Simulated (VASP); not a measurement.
Here is a VASP 6.6.1 calculation.

The input INCAR:

```
SYSTEM = Si2SnGe
PREC = Accurate ; ENCUT = 500
EDIFF = 1E-6 ; ISMEAR = 0
SIGMA = 0.01 ; LREAL = .False.
LASPH = .True. ; NELM = 120
ALGO = Normal ; ISIF = 2
LWAVE = .False. ; LCHARG = .True.
GGA = PS ; LELF = .True.
LVHAR = .True. ; NBANDS = 26
GGA_COMPAT = .False.
```

The input KPOINTS:

```
Automatic mesh
0
Gamma
  10 10 6
  0 0 0
```

POSCAR

```
Si2SnGe
1.0
    4.0723199360      0.0000000000      0.0000000000
    0.0000000000      4.0723199360      0.0000000000
    0.0000000000      0.0000000000      5.7952106227
Si Sn Ge
2 1 1
Direct
    0.5000000000      0.0000000000      0.7686589914
    0.0000000000      0.5000000000      0.2313410086
    0.0000000000      0.0000000000      0.5000000000
    0.5000000000      0.5000000000      0.0000000000
```

Potentials or basis: VASP PAW PBE potentials, release 64 (Si, Sn_d, Ge_d).

Launch:

```sh
$ cat potpaw_PBE.64/Si/POTCAR potpaw_PBE.64/Sn_d/POTCAR potpaw_PBE.64/Ge_d/POTCAR > POTCAR
$ mpirun -np 1 vasp_std > vasp.out
```

What does it give for the band gap on the k mesh?

0.12 eV (least direct gap 0.17 eV).

Estimate the pressure.

-0.1 GPa.

Caveat: semilocal functionals underestimate gaps, and a narrow one can read as zero; the PAW data sets were made with another functional, which shifts forces and pressure a little; spin-orbit coupling is left out, which moves the levels of the heavy elements. A k mesh can miss the band edges.

Time and hardware: the PBEsol single point behind this (4 atoms in its input) needed 3.5 min (wall time) on one MPI rank of Intel Xeon 8481C. The host was shared with other jobs, which can slow a run.
